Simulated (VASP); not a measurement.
# TiB2: single point with PBEsol

Crystal: TiB2.

```
Ti B
1.0
     3.01740    0.00000    0.00000
    -1.50870    2.61315    0.00000
     0.00000    0.00000    3.18439
Ti B
1 2
Direct
  0.00000 0.00000 0.00000
  0.33333 0.66667 0.50000
  0.66667 0.33333 0.50000
```

```
Program                : VASP 6.6.1
Task                   : single point
Functional             : PBEsol
Potentials or basis    : VASP PAW PBE potentials, release 64 (Ti_sv, B)
Cutoff                 : 500 eV
k mesh                 : 15 × 15 × 14
Occupations            : gaussian, width 0.1 eV
Spin                   : no spin polarisation
Dipole correction      : no
Further INCAR settings : ALGO = Normal; EDIFF = 1e-06; NBANDS = 16
```

```json
{
  "Pressure": "0.4 GPa",
  "Band gap on the k mesh": "zero (bands 9 and 10 overlap by 0.63 eV)"
}
```

Stress tensor (GPa, compression positive):
```
0.48 0.00 0.00
0.00 0.48 0.00
0.00 0.00 0.35
```

Levels at points of the mesh, in eV from the Fermi level:
```csv
k point,band 6,band 7,band 8,band 9,band 10,band 11,band 12,band 13
"(0.00, 0.00, 0.00)",-2.72,-2.72,-2.22,-2.19,1.94,1.94,3.83,3.83
"(0.00, 0.00, 0.50)",-7.71,-0.58,-0.58,-0.27,-0.27,0.42,0.42,1.79
```

It took 56 s on 1 thread of Intel Xeon 8481C (shared host), peak memory 0.2 GiB.

Caveat: the PAW data sets were made with another functional, which shifts forces and pressure a little.
